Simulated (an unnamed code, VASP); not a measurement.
# One calculation of YbN, two programs

```xyz
2
Lattice="0.0000 2.5374 2.5374 2.5374 0.0000 2.5374 2.5374 2.5374 0.0000" Properties=species:S:1:pos:R:3 pbc="T T T"
Yb    0.0000    0.0000    0.0000
N     1.2687    1.2687    1.2687
```

Change from the starting cell: volume scaled by 0.9405.

Alike in both runs: task single point; functional PBE; k mesh 11 × 11 × 11; occupations fermi-dirac, width 0.08 eV; no spin polarisation.

|  | VASP | unnamed code |
| --- | --- | --- |
| version | VASP 6.6.1 | unnamed code |
| potentials or method | VASP PAW PBE potentials, release 64 (Yb, N), cutoff 520 eV | all-electron LAPW, scalar-relativistic |

|  | VASP | unnamed code | unnamed code less VASP |
| --- | --- | --- | --- |
| pressure (GPa) | 7.7 | 6.9 | -0.73 |

The unnamed code ran all-electron here, and VASP with PAW potentials.

Spin-orbit coupling is off throughout.
